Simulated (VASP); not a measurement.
# ZnSe in VASP: a series of runs

The runs below take ZnSe through single point, with PBE.

Program: VASP 6.6.1. These are calculated values, not measurements. Logs are shortened: lines on timing, memory, paths and dates and some standing lists are left out, and cuts for length are marked.

## 1. The cell of the first run

It takes space group Cm (No. 8, monoclinic). Conventional cell: a = 6.941 Å, b = 4.008 Å, c = 4.008 Å, α = 90.00°, β = 125.26°, γ = 90.00°. Zn (site symmetry m) has 4 Se at 2.41 to 2.52 Å within 3.2 Å. Within 3.2 Å of Se (site symmetry m) lie 4 Zn at 2.41 to 2.52 Å.

## 2. Single point, PBE

The input, INCAR:

```
SYSTEM = ZnSe
PREC = Accurate ; ENCUT = 500
EDIFF = 1E-6 ; ISMEAR = 0
SIGMA = 0.01 ; LREAL = .False.
LASPH = .True. ; NELM = 120
ALGO = Normal ; ISIF = 2
LWAVE = .False. ; LCHARG = .False.
GGA = PE ; NBANDS = 16
GGA_COMPAT = .False.
```

The input, KPOINTS:

```
Automatic mesh
0
Gamma
  4 4 4
  0 0 0
```

The input, POSCAR:

```
ZnSe
1.0
    0.0000000000      2.8338000000      2.8338000000
    2.8338000000      0.0000000000      2.8338000000
    2.8338000000      2.8338000000      0.0000000000
Zn Se
1 1
Direct
    0.0061152990      0.0132293126     -0.0043677583
    0.2358248269      0.2780074259      0.2363759656
```

Potentials or basis: VASP PAW PBE potentials, release 64 (Zn, Se).

Started as:

```bash
$ cat potpaw_PBE.64/Zn/POTCAR potpaw_PBE.64/Se/POTCAR > POTCAR
$ mpirun -np 1 vasp_std > vasp.out
```

OUTCAR:

```text
SYSTEM = ZnSe
   PREC = Accurate
   ENCUT = 500
   EDIFF = 1E-6
   ISMEAR = 0
   LREAL = .False.
   LASPH = .True.
   NELM = 120
   ISIF = 2
   GGA = PE

 ion  position               nearest neighbor table
   1  0.006  0.013  0.996-   2 2.41   2 2.41   2 2.49   2 2.52
   2  0.236  0.278  0.236-   1 2.41   1 2.41   1 2.49   1 2.52

  LATTYP: Found a face centered cubic cell.
 ALAT       =     5.6676000000

  Lattice vectors:

 A1 = (   0.0000000000,   2.8338000000,   2.8338000000)
 A2 = (   2.8338000000,   0.0000000000,   2.8338000000)
 A3 = (   2.8338000000,   2.8338000000,   0.0000000000)

Analysis of symmetry for initial positions (statically):
=====================================================================
 Subroutine PRICEL returns:
 Original cell was already a primitive cell.

 Routine SETGRP: Setting up the symmetry group for a
 face centered cubic supercell.

 Subroutine GETGRP returns: Found  2 space group operations
 (whereof  1 operations were pure point group operations)
 out of a pool of 48 trial point group operations.

The static configuration has the point symmetry C_1 .
 The point group associated with its full space group is C_1h.

Analysis of symmetry for dynamics (positions and initial velocities):
=====================================================================
 Subroutine PRICEL returns:
 Original cell was already a primitive cell.

 Routine SETGRP: Setting up the symmetry group for a
 face centered cubic supercell.

 Subroutine GETGRP returns: Found  2 space group operations
 (whereof  1 operations were pure point group operations)
 out of a pool of 48 trial point group operations.

The dynamic configuration has the point symmetry C_1 .
 The point group associated with its full space group is C_1h.

 Subroutine INISYM returns: Found  2 space group operations
 (whereof  1 operations are pure point group operations),
 and found     1 'primitive' translations

----------------------------------------------------------------------------------------

                                     Primitive cell

  volume of cell :      45.5132

  direct lattice vectors                    reciprocal lattice vectors
     0.000000000  2.833800000  2.833800000    -0.176441527  0.176441527  0.176441527
     2.833800000  0.000000000  2.833800000     0.176441527 -0.176441527  0.176441527
     2.833800000  2.833800000  0.000000000     0.176441527  0.176441527 -0.176441527

  length of vectors
     4.007598393  4.007598393  4.007598393     0.305605690  0.305605690  0.305605690

  position of ions in fractional coordinates (direct lattice)
     0.006115299  0.013229313  0.995632242
     0.235824827  0.278007426  0.236375966

  ion indices of the primitive-cell ions
   primitive index   ion index
                 1           1
                 2           2

----------------------------------------------------------------------------------------

 KPOINTS: Automatic mesh

Automatic generation of k-mesh.
 Grid dimensions read from file:
 generate k-points for:    4    4    4

 Generating k-lattice:

  Cartesian coordinates                     Fractional coordinates (reciprocal lattice)
    -0.044110382  0.044110382  0.044110382     0.250000000  0.000000000  0.000000000
     0.044110382 -0.044110382  0.044110382     0.000000000  0.250000000  0.000000000
     0.044110382  0.044110382 -0.044110382     0.000000000  0.000000000  0.250000000

  Length of vectors
     0.076401422  0.076401422  0.076401422

  Shift w.r.t. Gamma in fractional coordinates (k-lattice)
     0.000000000  0.000000000  0.000000000

 Subroutine IBZKPT returns following result:
 ===========================================

 Found     24 irreducible k-points:

 Following reciprocal coordinates:
            Coordinates               Weight
  0.000000  0.000000  0.000000      1.000000
  0.250000  0.000000  0.000000      2.000000
  0.000000  0.250000  0.000000      4.000000
  0.000000  0.000000  0.250000      2.000000
  0.500000  0.000000  0.000000      1.000000
  0.000000  0.500000  0.000000      2.000000
[... 16 lines left out ...]
 -0.250000  0.500000  0.250000      2.000000
  0.250000 -0.250000  0.500000      4.000000
   k-points           NKPTS =     24   k-points in BZ     NKDIM =     24   number of bands    NBANDS=     16
   number of dos      NEDOS =    301   number of ions     NIONS =      2
   total plane-waves  NPLWV =  27000
   dimension x,y,z NGX =    30 NGY =   30 NGZ =   30
   dimension x,y,z NGXF=    60 NGYF=   60 NGZF=   60
   ions per type =               1   1
   NGX,Y,Z   is equivalent  to a cutoff of  12.44, 12.44, 12.44 a.u.
   NGXF,Y,Z  is equivalent  to a cutoff of  24.89, 24.89, 24.89 a.u.
 SYSTEM =  ZnSe
   PREC   = accura    normal or accurate (medium, high low for compatibility)
   ISTART =      0    job   : 0-new  1-cont  2-samecut
   ICHARG =      2    charge: 1-file 2-atom 10-const
   ISPIN  =      1    spin polarized calculation?
   LNONCOLLINEAR =      F non collinear calculations
   LSORBIT =      F    spin-orbit coupling
   LASPH  =      T    aspherical Exc in radial PAW
   ENCUT  =  500.0 eV  36.75 Ry    6.06 a.u.   7.31  7.31  7.31*2*pi/ulx,y,z
   NELM   =    120;   NELMIN=  2; NELMDL= -5     # of ELM steps
   EDIFF  = 0.1E-05   stopping-criterion for ELM
   LREAL  =      F    real-space projection
   EDIFFG = 0.1E-04   stopping-criterion for IOM
   NSW    =      0    number of steps for IOM
   IBRION =     -1    ionic relax: 0-MD 1-quasi-New 2-CG
   NFREE  =      0    steps in history (QN), initial steepest desc. (CG)
   ISIF   =      2    stress and relaxation
   ISYM   =      2    0-nonsym 1-usesym 2-fastsym
   POTIM  = 0.5000    time-step for ionic-motion
   TEBEG  =    0.0;   TEEND  =   0.0 temperature during run
   PSTRESS=    0.0 pullay stress
   NELECT =      18.0000    total number of electrons
   NUPDOWN=      -1.0000    fix difference up-down
   EMIN   =  10.00;   EMAX   =-10.00  energy-range for DOS
   EFERMI =   0.00;   METHOD = LEGACY
   ISMEAR =     0;   SIGMA  =   0.01  broadening in eV -4-tet -1-fermi 0-gaus
   EFERMI_NEDOS =   21; number of points for ismear=-14 and -15
   IALGO  =     38    algorithm
   IMIX   =      4    mixing-type and parameters
     AMIX     =   0.40;   BMIX     =  1.00
     AMIX_MAG =   1.60;   BMIX_MAG =  1.00
  volume/ion in A,a.u.               =      22.76       153.57
  Fermi-wavevector in a.u.,A,eV,Ry     =   1.201673  2.270834 19.647073  1.444019
  Thomas-Fermi vector in A             =   2.337476
   LORBIT       =      0    0 simple, 1 ext, 2 COOP (PROOUT), +10 PAW based schemes
   GGA     = PE    functional components
   LHFCALC =     F    Hartree Fock is set to
   AEXX    =    0.0000 exact exchange contribution
   IVDW    =     0    specifies the selected vdW correction
   LEPSILON=     F    determine dielectric tensor
   LRPA    =     F    only Hartree local field effects (RPA)
 non-spin polarized calculation
 Gauss-broadening in eV      SIGMA  =   0.01
  energy-cutoff  :      500.00
  volume of cell :       45.51
 maximum number of plane-waves:      1174
 NGX is ok and might be reduce to    30
   NGX = 15   NGY = 15   NGZ = 15

 number of electron      18.0000002 magnetization

 Free energy of the ion-electron system (eV)
  ---------------------------------------------------
  ext. energy  EPLUGINS =         0.00000000
  ---------------------------------------------------
  free energy    TOTEN  =        -5.93211026 eV

  energy without entropy =       -5.93211026  energy(sigma->0) =       -5.93211026

 E-fermi :   1.8142     XC(G=0):  -9.3072

 val. band max:        1.7310371394   @ k =   0.0000   0.0000   0.0000
 cond. band min:       2.9259852926   @ k =   0.0000   0.0000   0.0000
 fundamental gap:      1.1949481532
 Fermi energy:         1.8141570962

 k-point     1 :       0.0000    0.0000    0.0000
  band No.  band energies     occupation
      1     -11.6168      2.00000
      2      -4.9892      2.00000
      3      -4.9468      2.00000
      4      -4.8955      2.00000
      5      -4.5775      2.00000
      6      -4.5758      2.00000
[... 8 lines left out ...]
     15      13.0798      0.00000
     16      13.0860      0.00000

 k-point     2 :       0.2500    0.0000    0.0000
  band No.  band energies     occupation
      1     -11.2629      2.00000
      2      -4.9411      2.00000
      3      -4.9105      2.00000
      4      -4.8298      2.00000
      5      -4.5762      2.00000
      6      -4.5710      2.00000
[... 8 lines left out ...]
     15      12.1688      0.00000
     16      12.3291      0.00000

 k-point     3 :       0.0000    0.2500    0.0000
  band No.  band energies     occupation
      1     -11.2466      2.00000
      2      -4.9350      2.00000
      3      -4.8768      2.00000
      4      -4.8470      2.00000
      5      -4.5801      2.00000
      6      -4.5773      2.00000
[... 8 lines left out ...]
     15      12.0588      0.00000
     16      12.3748      0.00000

 k-point     4 :       0.0000    0.0000    0.2500
  band No.  band energies     occupation
      1     -11.2579      2.00000
      2      -4.9332      2.00000
      3      -4.9027      2.00000
      4      -4.8390      2.00000
      5      -4.5782      2.00000
      6      -4.5715      2.00000
[... 8 lines left out ...]
     15      12.1341      0.00000
     16      12.3507      0.00000
[... 324 lines left out ...]
 k-point    22 :       0.5000    0.0000    0.5000
  band No.  band energies     occupation
      1     -10.5585      2.00000
      2      -4.9072      2.00000
      3      -4.7424      2.00000
      4      -4.6472      2.00000
      5      -4.5294      2.00000
      6      -4.3968      2.00000
[... 8 lines left out ...]
     15      15.5609      0.00000
     16      15.9568      0.00000

 k-point    23 :      -0.2500    0.5000    0.2500
  band No.  band energies     occupation
      1     -10.5488      2.00000
      2      -4.8322      2.00000
      3      -4.7351      2.00000
      4      -4.6246      2.00000
      5      -4.5980      2.00000
      6      -4.2765      2.00000
[... 8 lines left out ...]
     15      15.3599      0.00000
     16      15.7448      0.00000

 k-point    24 :       0.2500   -0.2500    0.5000
  band No.  band energies     occupation
      1     -10.5511      2.00000
      2      -4.8243      2.00000
      3      -4.7560      2.00000
      4      -4.6097      2.00000
      5      -4.6002      2.00000
      6      -4.2745      2.00000
[... 8 lines left out ...]
     15      15.3985      0.00000
     16      15.7366      0.00000

------------------------ aborting loop because EDIFF is reached ----------------------------------------

  FORCE on cell =-STRESS in cart. coord.  units (eV):
  Direction    XX          YY          ZZ          XY          YZ          ZX
  --------------------------------------------------------------------------------------
  -------------------------------------------------------------------------------------
  Total        0.8355044      0.7837306      0.8355044      0.0663644     -0.0663645      0.4806584
  in kB       29.4118081     27.5892438     29.4118081      2.3361907     -2.3361950     16.9203575
  external PRESSURE =      28.8042866 kB  Pullay stress =       0.0000000 kB

 VOLUME and BASIS-vectors are now :
 -----------------------------------------------------------------------------
  energy-cutoff  :      500.00
  volume of cell :       45.51
      direct lattice vectors                 reciprocal lattice vectors
     0.000000000  2.833800000  2.833800000    -0.176441527  0.176441527  0.176441527
     2.833800000  0.000000000  2.833800000     0.176441527 -0.176441527  0.176441527
     2.833800000  2.833800000  0.000000000     0.176441527  0.176441527 -0.176441527

 POSITION                                       TOTAL-FORCE (eV/Angst)
 -----------------------------------------------------------------------------------
      2.85891      2.83875      0.05482         0.063867     -0.470847     -0.063867
      1.45766      1.33812      1.45610        -0.063867      0.470847      0.063867
 -----------------------------------------------------------------------------------
    total drift:                               -0.003329     -0.000458     -0.004137

  FREE ENERGIE OF THE ION-ELECTRON SYSTEM (eV)
  ---------------------------------------------------
  free  energy   TOTEN  =        -5.9321102609 eV

  energy  without entropy=       -5.9321102609  energy(sigma->0) =       -5.93211026
```

Run time: 27 s. Hardware: 1 thread of Intel Xeon 8259CL, shared host; peak memory 0.17 GiB.

What came out:

* Free energy: -5.9321 eV
* Pressure: 2.9 GPa
* Largest force: 0.479 eV/Å
* Band gap on the k mesh: 1.20 eV

Forces on the atoms (eV/Å):
```
Zn   0.064 -0.471 -0.064
Se  -0.064  0.471  0.064
```

Levels at points of the mesh, in eV from the valence-band top:
| k point | band 5 | band 6 | band 7 | band 8 | band 9 | band 10 | band 11 | band 12 | band 13 | band 14 |
| --- | --- | --- | --- | --- | --- | --- | --- | --- | --- | --- |
| (0.00, 0.00, 0.00) | -6.31 | -6.31 | -0.20 | -0.09 | 0.00 | 1.20 | 5.64 | 5.69 | 5.78 | 9.82 |
| (0.50, 0.00, 0.00) | -6.28 | -6.14 | -5.17 | -1.04 | -0.84 | 2.33 | 6.04 | 6.36 | 8.41 | 10.90 |
| (0.00, 0.50, 0.00) | -6.29 | -6.16 | -5.44 | -1.09 | -0.85 | 2.52 | 6.12 | 6.54 | 8.53 | 10.84 |
| (0.00, 0.00, 0.50) | -6.28 | -6.14 | -5.25 | -1.09 | -0.81 | 2.39 | 6.01 | 6.48 | 8.45 | 10.88 |
| (0.50, 0.50, 0.00) | -6.26 | -6.13 | -4.86 | -2.28 | -2.25 | 2.87 | 3.35 | 10.65 | 11.14 | 11.18 |
| (0.50, 0.00, 0.50) | -6.26 | -6.13 | -4.85 | -2.33 | -2.23 | 2.82 | 3.41 | 10.64 | 11.00 | 11.31 |

Caveat: the k points lie up to 0.48 Å⁻¹ apart.

[end of part 1 of 2]
